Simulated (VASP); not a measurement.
# Na (Ia-3) in VASP: notebook

Runs on Na. Level: PBE. Tasks: single point, relaxation of cell and atoms.

Program: VASP 6.6.1. These are calculated values, not measurements. Logs are shortened: lines on timing, memory, paths and dates and some standing lists are left out, and cuts for length are marked.

## (1) The cell of the first run

Symmetry: Ia-3, No. 206, cubic system. Conventional cell: a = 8.676 Å, b = 8.676 Å, c = 8.676 Å, α = 90.00°, β = 90.00°, γ = 90.00°. Na (site symmetry 3) has 4 Na at 3.10 to 3.11 Å within 4.1 Å.

## (2) Single point, PBE

INCAR reads:

```
SYSTEM = Na
ALGO     = Fast           ! electronic algorithm
EDIFF    = 1E-6           ! SCF threshold, eV
ENCUT    = 520            ! plane-wave cutoff, eV
GGA      = PE             ! functional
ISIF     = 2              ! what is computed and relaxed
ISMEAR   = 0              ! smearing method
LASPH    = .TRUE.         ! aspherical terms in the spheres
LCHARG   = .FALSE.        ! write CHGCAR
LREAL    = .FALSE.        ! projectors in reciprocal space
LWAVE    = .FALSE.        ! write WAVECAR
NBANDS   = 38             ! bands
NELM     = 100            ! most SCF steps
PREC     = Accurate       ! precision mode
SIGMA    = 0.1            ! smearing width, eV
```

KPOINTS reads:

```
k-points
0
G
  4 4 4
  0 0 0
```

POSCAR reads:

```
Na
1.0
   -4.3380914201      4.3380914201      4.3380914201
    4.3380914201     -4.3380914201      4.3380914201
    4.3380914201      4.3380914201     -4.3380914201
Na
8
Direct
    0.2060000000      0.2060000000      0.2060000000
    0.5000000000      0.0000000000      0.2940000000
    0.2940000000      0.5000000000      0.0000000000
    0.0000000000      0.2940000000      0.5000000000
    0.7940000000      0.7940000000      0.7940000000
    0.5000000000      0.0000000000      0.7060000000
    0.7060000000      0.5000000000      0.0000000000
    0.0000000000      0.7060000000      0.5000000000
```

Potentials or basis: VASP PAW PBE potentials, release 64 (Na_pv).

On the command line:

```bash
> cat potpaw_PBE.64/Na_pv/POTCAR > POTCAR
> mpirun -np 1 vasp_std > vasp.out
```

OUTCAR:

```text
SYSTEM = Na
   EDIFF = 1E-6
   ENCUT = 520
   GGA = PE
   ISIF = 2
   ISMEAR = 0
   LASPH = .TRUE.
   LREAL = .FALSE.
   NELM = 100
   PREC = Accurate

 ion  position               nearest neighbor table
   1  0.206  0.206  0.206-
   2  0.500  0.000  0.294-
   3  0.294  0.500  0.000-
   4  0.000  0.294  0.500-
   5  0.794  0.794  0.794-
   6  0.500  0.000  0.706-
   7  0.706  0.500  0.000-
   8  0.000  0.706  0.500-

  LATTYP: Found a body centered cubic cell.
 ALAT       =     8.6761828402

  Lattice vectors:

 A1 = (  -4.3380914201,   4.3380914201,   4.3380914201)
 A2 = (   4.3380914201,  -4.3380914201,   4.3380914201)
 A3 = (   4.3380914201,   4.3380914201,  -4.3380914201)

Analysis of symmetry for initial positions (statically):
=====================================================================
 Subroutine PRICEL returns:
 Original cell was already a primitive cell.

 Routine SETGRP: Setting up the symmetry group for a
 body centered cubic supercell.

 Subroutine GETGRP returns: Found 24 space group operations
 (whereof  6 operations were pure point group operations)
 out of a pool of 48 trial point group operations.

The static configuration has the point symmetry S_6 .
 The point group associated with its full space group is T_h .

Analysis of symmetry for dynamics (positions and initial velocities):
=====================================================================
 Subroutine PRICEL returns:
 Original cell was already a primitive cell.

 Routine SETGRP: Setting up the symmetry group for a
 body centered cubic supercell.

 Subroutine GETGRP returns: Found 24 space group operations
 (whereof  6 operations were pure point group operations)
 out of a pool of 48 trial point group operations.

The dynamic configuration has the point symmetry S_6 .
 The point group associated with its full space group is T_h .

 Subroutine INISYM returns: Found 24 space group operations
 (whereof  6 operations are pure point group operations),
 and found     1 'primitive' translations

----------------------------------------------------------------------------------------

                                     Primitive cell

  volume of cell :     326.5548

  direct lattice vectors                    reciprocal lattice vectors
    -4.338091420  4.338091420  4.338091420     0.000000000  0.115258060  0.115258060
     4.338091420 -4.338091420  4.338091420     0.115258060  0.000000000  0.115258060
     4.338091420  4.338091420 -4.338091420     0.115258060  0.115258060  0.000000000

  length of vectors
     7.513794747  7.513794747  7.513794747     0.162999511  0.162999511  0.162999511

  position of ions in fractional coordinates (direct lattice)
     0.206000000  0.206000000  0.206000000
     0.500000000  0.000000000  0.294000000
     0.294000000  0.500000000  0.000000000
     0.000000000  0.294000000  0.500000000
     0.794000000  0.794000000  0.794000000
     0.500000000  0.000000000  0.706000000
     0.706000000  0.500000000  0.000000000
     0.000000000  0.706000000  0.500000000

  ion indices of the primitive-cell ions
   primitive index   ion index
                 1           1
                 2           2
                 3           3
                 4           4
                 5           5
                 6           6
                 7           7
                 8           8

----------------------------------------------------------------------------------------

 KPOINTS: k-points

Automatic generation of k-mesh.
 Grid dimensions read from file:
 generate k-points for:    4    4    4

 Generating k-lattice:

  Cartesian coordinates                     Fractional coordinates (reciprocal lattice)
     0.000000000  0.028814515  0.028814515     0.250000000  0.000000000  0.000000000
     0.028814515  0.000000000  0.028814515     0.000000000  0.250000000  0.000000000
     0.028814515  0.028814515  0.000000000     0.000000000  0.000000000  0.250000000

  Length of vectors
     0.040749878  0.040749878  0.040749878

  Shift w.r.t. Gamma in fractional coordinates (k-lattice)
     0.000000000  0.000000000  0.000000000

 Subroutine IBZKPT returns following result:
 ===========================================

 Found      8 irreducible k-points:

 Following reciprocal coordinates:
            Coordinates               Weight
  0.000000  0.000000  0.000000      1.000000
  0.250000  0.000000  0.000000     12.000000
  0.500000  0.000000  0.000000      6.000000
  0.250000  0.250000  0.000000     24.000000
  0.250000  0.250000  0.250000      2.000000
 -0.250000  0.250000  0.250000      6.000000
  0.500000  0.500000  0.250000     12.000000
  0.500000  0.500000  0.500000      1.000000
   k-points           NKPTS =      8   k-points in BZ     NKDIM =      8   number of bands    NBANDS=     38
   number of dos      NEDOS =    301   number of ions     NIONS =      8
   total plane-waves  NPLWV = 175616
   dimension x,y,z NGX =    56 NGY =   56 NGZ =   56
   dimension x,y,z NGXF=   112 NGYF=  112 NGZF=  112
   ions per type =               8
   NGX,Y,Z   is equivalent  to a cutoff of  12.39, 12.39, 12.39 a.u.
   NGXF,Y,Z  is equivalent  to a cutoff of  24.78, 24.78, 24.78 a.u.
 SYSTEM =  Na
   PREC   = accura    normal or accurate (medium, high low for compatibility)
   ISTART =      0    job   : 0-new  1-cont  2-samecut
   ICHARG =      2    charge: 1-file 2-atom 10-const
   ISPIN  =      1    spin polarized calculation?
   LNONCOLLINEAR =      F non collinear calculations
   LSORBIT =      F    spin-orbit coupling
   LASPH  =      T    aspherical Exc in radial PAW
   ENCUT  =  520.0 eV  38.22 Ry    6.18 a.u.  13.97 13.97 13.97*2*pi/ulx,y,z
   NELM   =    100;   NELMIN=  2; NELMDL= -5     # of ELM steps
   EDIFF  = 0.1E-05   stopping-criterion for ELM
   LREAL  =      F    real-space projection
   EDIFFG = 0.1E-04   stopping-criterion for IOM
   NSW    =      0    number of steps for IOM
   IBRION =     -1    ionic relax: 0-MD 1-quasi-New 2-CG
   NFREE  =      0    steps in history (QN), initial steepest desc. (CG)
   ISIF   =      2    stress and relaxation
   ISYM   =      2    0-nonsym 1-usesym 2-fastsym
   POTIM  = 0.5000    time-step for ionic-motion
   TEBEG  =    0.0;   TEEND  =   0.0 temperature during run
   PSTRESS=    0.0 pullay stress
   NELECT =      56.0000    total number of electrons
   NUPDOWN=      -1.0000    fix difference up-down
   EMIN   =  10.00;   EMAX   =-10.00  energy-range for DOS
   EFERMI =   0.00;   METHOD = LEGACY
   ISMEAR =     0;   SIGMA  =   0.10  broadening in eV -4-tet -1-fermi 0-gaus
   EFERMI_NEDOS =   21; number of points for ismear=-14 and -15
   IALGO  =     68    algorithm
   IMIX   =      4    mixing-type and parameters
     AMIX     =   0.40;   BMIX     =  1.00
     AMIX_MAG =   1.60;   BMIX_MAG =  1.00
  volume/ion in A,a.u.               =      40.82       275.46
  Fermi-wavevector in a.u.,A,eV,Ry     =   0.909534  1.718770 11.255441  0.827252
  Thomas-Fermi vector in A             =   2.033590
   LORBIT       =      0    0 simple, 1 ext, 2 COOP (PROOUT), +10 PAW based schemes
   GGA     = PE    functional components
   LHFCALC =     F    Hartree Fock is set to
   AEXX    =    0.0000 exact exchange contribution
   IVDW    =     0    specifies the selected vdW correction
   LEPSILON=     F    determine dielectric tensor
   LRPA    =     F    only Hartree local field effects (RPA)
 non-spin polarized calculation
 RMM-DIIS sequential band-by-band and
 Gauss-broadening in eV      SIGMA  =   0.10
  energy-cutoff  :      520.00
  volume of cell :      326.55
 maximum number of plane-waves:      8824
   NGX = 27   NGY = 27   NGZ = 27

 number of electron      55.9999926 magnetization

 Free energy of the ion-electron system (eV)
  ---------------------------------------------------
  ext. energy  EPLUGINS =         0.00000000
  ---------------------------------------------------
  free energy    TOTEN  =        -8.45242652 eV

  energy without entropy =       -8.41670346  energy(sigma->0) =       -8.43456499

 E-fermi :   0.1503     XC(G=0):  -6.2234

 val. band max:        0.1298313879   @ k =   0.5000   0.0000   0.0000
 cond. band min:       0.1594607830   @ k =   0.2500   0.0000   0.0000
 fundamental gap:      0.0296293951
 Fermi energy:         0.1502817349

 k-point     1 :       0.0000    0.0000    0.0000
  band No.  band energies     occupation
      1     -25.2570      2.00000
      2     -25.2570      2.00000
      3     -25.2495      2.00000
      4     -25.2495      2.00000
      5     -25.2349      2.00000
      6     -25.2349      2.00000
[... 30 lines left out ...]
     37       1.2419      0.00000
     38       4.5372      0.00000

 k-point     2 :       0.2500    0.0000    0.0000
  band No.  band energies     occupation
      1     -25.2562      2.00000
      2     -25.2549      2.00000
      3     -25.2510      2.00000
      4     -25.2499      2.00000
      5     -25.2396      2.00000
      6     -25.2391      2.00000
[... 30 lines left out ...]
     37       3.1229      0.00000
     38       3.1582      0.00000

 k-point     3 :       0.5000    0.0000    0.0000
  band No.  band energies     occupation
      1     -25.2538      2.00000
      2     -25.2538      2.00000
      3     -25.2508      2.00000
      4     -25.2508      2.00000
      5     -25.2441      2.00000
      6     -25.2441      2.00000
[... 30 lines left out ...]
     37       3.6873      0.00000
[... 125 lines left out ...]
 k-point     7 :       0.5000    0.5000    0.2500
  band No.  band energies     occupation
      1     -25.2550      2.00000
      2     -25.2544      2.00000
      3     -25.2520      2.00000
      4     -25.2498      2.00000
      5     -25.2495      2.00000
      6     -25.2469      2.00000
[... 30 lines left out ...]
     37       4.0077      0.00000
     38       4.0589      0.00000

 k-point     8 :       0.5000    0.5000    0.5000
  band No.  band energies     occupation
      1     -25.2552      2.00000
      2     -25.2552      2.00000
      3     -25.2552      2.00000
      4     -25.2495      2.00000
      5     -25.2495      2.00000
      6     -25.2495      2.00000
[... 30 lines left out ...]
     37       2.9960      0.00000
     38       3.3178      0.00000

------------------------ aborting loop because EDIFF is reached ----------------------------------------

  FORCE on cell =-STRESS in cart. coord.  units (eV):
  Direction    XX          YY          ZZ          XY          YZ          ZX
  --------------------------------------------------------------------------------------
  -------------------------------------------------------------------------------------
  Total        1.0633664      1.0633664      1.0633664      0.0000000     -0.0000000      0.0000000
  in kB        5.2171995      5.2171995      5.2171995      0.0000000     -0.0000000      0.0000000
  external PRESSURE =       5.2171995 kB  Pullay stress =       0.0000000 kB

 VOLUME and BASIS-vectors are now :
 -----------------------------------------------------------------------------
  energy-cutoff  :      520.00
  volume of cell :      326.55
      direct lattice vectors                 reciprocal lattice vectors
    -4.338091420  4.338091420  4.338091420     0.000000000  0.115258060  0.115258060
     4.338091420 -4.338091420  4.338091420     0.115258060  0.000000000  0.115258060
     4.338091420  4.338091420 -4.338091420     0.115258060  0.115258060  0.000000000

 POSITION                                       TOTAL-FORCE (eV/Angst)
 -----------------------------------------------------------------------------------
      0.89365      0.89365      0.89365         0.135528      0.135528      0.135528
     -0.89365      3.44444      0.89365        -0.135528     -0.135528      0.135528
      0.89365     -0.89365      3.44444         0.135528     -0.135528     -0.135528
      3.44444      0.89365     -0.89365        -0.135528      0.135528     -0.135528
      3.44444      3.44444      3.44444        -0.135528     -0.135528     -0.135528
      0.89365      5.23174     -0.89365         0.135528      0.135528     -0.135528
     -0.89365      0.89365      5.23174        -0.135528      0.135528      0.135528
      5.23174     -0.89365      0.89365         0.135528     -0.135528      0.135528
 -----------------------------------------------------------------------------------
    total drift:                               -0.000000      0.000000      0.000000

  FREE ENERGIE OF THE ION-ELECTRON SYSTEM (eV)
  ---------------------------------------------------
  free  energy   TOTEN  =        -8.4524265204 eV

  energy  without entropy=       -8.4167034609  energy(sigma->0) =       -8.43456499
```

Wall time 53 s (1 thread of Intel Xeon 6975P-C (Granite Rapids), shared host); peak memory 0.42 GiB.

Results:

- Free energy: -8.4524 eV
- Pressure: 0.5 GPa
- Largest force: 0.235 eV/Å
- Band gap on the k mesh: zero (bands 28 and 29 overlap by 1.66 eV)

Forces on the atoms (eV/Å):
```
Na   0.136  0.136  0.136
Na  -0.136 -0.136  0.136
Na   0.136 -0.136 -0.136
Na  -0.136  0.136 -0.136
Na  -0.136 -0.136 -0.136
Na   0.136  0.136 -0.136
Na  -0.136  0.136  0.136
Na   0.136 -0.136  0.136
```

Levels at points of the mesh, in eV from the Fermi level:
```tsv
k point	band 24	band 25	band 26	band 27	band 28	band 29	band 30	band 31	band 32	band 33
(0.00, 0.00, 0.00)	-25.32	-3.15	0.66	0.66	0.66	0.78	0.78	0.82	0.82	0.82
(0.50, 0.00, 0.00)	-25.32	-2.13	-2.13	-0.24	-0.24	-0.02	-0.02	1.79	1.79	1.84
(0.50, 0.50, 0.50)	-25.32	-1.24	-1.24	-1.24	-1.00	-1.00	-1.00	2.53	2.62	2.62
```

## (3) Relaxation of cell and atoms, PBE

INCAR reads:

```
SYSTEM = Na
ALGO     = Fast           ! electronic algorithm
EDIFF    = 1E-6           ! SCF threshold, eV
EDIFFG   = -0.01          ! ionic threshold
ENCUT    = 600            ! plane-wave cutoff, eV
GGA      = PE             ! functional
IBRION   = 2              ! ionic algorithm
ISIF     = 3              ! what is computed and relaxed
ISMEAR   = 0              ! smearing method
LASPH    = .True.         ! aspherical terms in the spheres
LCHARG   = .False.        ! write CHGCAR
LREAL    = .False.        ! projectors in reciprocal space
LWAVE    = .False.        ! write WAVECAR
NELM     = 60             ! most SCF steps
NSW      = 100            ! ionic steps
PREC     = Accurate       ! precision mode
SIGMA    = 0.1            ! smearing width, eV
```

KPOINTS reads:

```
k-points
0
Gamma
  6 6 6
  0 0 0
```

POSCAR is that of step 2.

Potentials or basis: VASP PAW PBE potentials, release 64 (Na_pv).

On the command line:

```bash
> cat potpaw_PBE.64/Na_pv/POTCAR > POTCAR
> mpirun -np 1 vasp_std > vasp.out
```

It took 25 min on 1 thread of Intel Xeon 6975P-C (Granite Rapids), shared host; peak memory 0.61 GiB.

Results (log left out):

```yaml
Free_energy: -8.7550 eV
Relaxed_volume: 42.72 Å³/atom
Relaxed_cell: a = 7.629 Å, b = 7.629 Å, c = 7.629 Å, α = 109.47°, β = 109.47°, γ = 109.47°
Space_group_after_relaxing_to_0.1_Å: Ia-3d (No. 230)
Energy_gained_by_relaxing: 31.5 meV/atom
Ionic_steps: 13
Pressure_after_relaxing: 0.0 GPa
Band_gap_on_the_k_mesh: zero (bands 28 and 29 overlap by 1.90 eV)
```

Step by step:
```csv
step,energy change (eV),largest force (eV/Å),pressure (GPa),volume (Å³)
1,0.0000,0.2396,0.53,326.55
2,-0.0391,0.2120,0.41,332.92
3,-0.1149,0.1454,0.02,352.50
4,-0.1141,0.0588,-0.52,393.94
5,-0.1377,0.1027,-0.18,369.85
6,-0.1528,0.0952,-0.14,366.00
7,-0.1901,0.0777,-0.05,354.62
8,-0.2268,0.0454,0.14,332.57
9,-0.2276,0.0410,0.27,327.27
10,-0.2414,0.0258,0.14,331.58
11,-0.2514,0.0058,0.11,337.95
12,-0.2425,0.0220,-0.18,350.91
13,-0.2524,0.0004,0.01,341.75
```

Final structure:
```xyz
8
Lattice="-4.4044 4.4044 4.4044 4.4044 -4.4044 4.4044 4.4044 4.4044 -4.4044" Properties=species:S:1:pos:R:3 pbc="T T T"
Na    1.1051    1.1051    1.1051
Na   -1.1051    3.2992    1.1051
Na    1.1051   -1.1051    3.2992
Na    3.2992    1.1051   -1.1051
Na    3.2992    3.2992    3.2992
Na    1.1051    5.5095   -1.1051
Na   -1.1051    1.1051    5.5095
Na    5.5095   -1.1051    1.1051
```

Levels at points of the mesh, in eV from the Fermi level:
```csv
k point,band 24,band 25,band 26,band 27,band 28,band 29,band 30,band 31,band 32,band 33
"(0.00, 0.00, 0.00)",-25.24,-2.96,0.89,0.89,0.90,0.90,0.90,0.91,0.91,0.91
"(0.50, 0.00, 0.00)",-25.24,-1.97,-1.97,-0.05,-0.05,-0.02,-0.02,1.84,1.84,1.86
"(0.50, 0.50, 0.50)",-25.24,-1.00,-1.00,-1.00,-0.99,-0.99,-0.99,2.76,2.76,2.80
```

The gap in the log of VASP goes by the Fermi energy; the results here count the filled bands.